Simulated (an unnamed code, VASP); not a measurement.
CuNiAu in VASP and in the unnamed code

INCAR

```
ALGO = Normal ; EDIFF = 1E-6
ENCUT = 600 ; GGA = PE
GGA_COMPAT = False ; ISIF = 2
ISMEAR = 0 ; LASPH = True
LCHARG = True ; LELF = True
LREAL = False ; LVHAR = True
LWAVE = False ; NBANDS = 23
NELM = 120 ; PREC = Accurate
SIGMA = 0.1
```

File KPOINTS:

```
k-points
0
Gamma
  6 6 2
```

POSCAR

```
CuNiAu
1.0
    2.7458229106      0.0000000000      0.0000000000
   -1.3729114553      2.3779523948      0.0000000000
    0.0000000000      0.0000000000      6.3409791168
Cu Ni Au
1 1 1
Direct
    0.0000000000      0.0000000000      0.3509230000
    0.6666666667      0.3333333333      0.6512210000
    0.3333333333      0.6666666667      0.9978560000
```

Input for the unnamed code:

```yaml
crystal:
  lattice:
    - [2.7458229106, 0.0, 0.0]
    - [-1.3729114553, 2.3779523948, 0.0]
    - [0.0, 0.0, 6.3409791168]
  atoms:
    - { symbol: Cu, position: [0.0, 0.0, 0.350923] }
    - { symbol: Ni, position: [0.6666666667, 0.3333333333, 0.651221] }
    - { symbol: Au, position: [0.3333333333, 0.6666666667, 0.997856] }
basis:
  ecutwfc: 420
kpoints:
  mp_grid: { grid: [6, 6, 2] }
hamiltonian:
  xc: pbe
  dispersion: none
scf:
  occupations: { method: gaussian, width: 0.1 }
output:
  forces: true
  stress: true
  eigenvalues: true
```

Alike in both runs: task single point; functional PBE; k mesh 6 × 6 × 2; occupations gaussian, width 0.1 eV; no spin polarisation.

```csv
,VASP,unnamed code
version,VASP 6.6.1,unnamed code
potentials or method,"VASP PAW PBE potentials, release 64 (Cu, Ni, Au), cutoff 600 eV","scalar-relativistic, plane waves, PAW"
valence electrons in the cell,32,56
```

```tsv
	VASP	unnamed code	unnamed code less VASP
gap on the k mesh at the Fermi level (eV)	none	none	-
pressure (GPa)	0.7	0.6	-0.12
traceless stress, the component that is largest in VASP (GPa)	1.65	1.65	+0.004
rms of the force components (eV/Å)	0.025	0.021	-0.0041
```

Atom by atom the forces differ by 0.007 eV/Å (rms over components). A gap of «none» marks a metal or a gap that the smearing closes. The functional is the same, so the differences come from potentials, cutoffs and numerics. VASP's potentials hold 32 valence electrons a cell and the unnamed code's 56, so a difference there can come from the potentials and not from the codes.

The k mesh is coarse, so the values compare programs but aren't converged. Neither program's run includes spin-orbit coupling.

Time and hardware:

|  | VASP | unnamed code |
| --- | --- | --- |
| wall time | not given | 1.2 s |
| run on | 1 core | 1 thread |
| processor | Intel Xeon 8259CL | not recorded |
| launch command | `mpirun -np 1 vasp_std > vasp.out` | `dft run input.yaml --threads 1 --pin off --max-ram 1331MiB --backend cpu --events-out ev --progress --plain --runs-dir out` |

Each run was timed once on a host shared with other jobs, which can slow it. A run may also have computed things that aren't shown. The unnamed code was a development build.
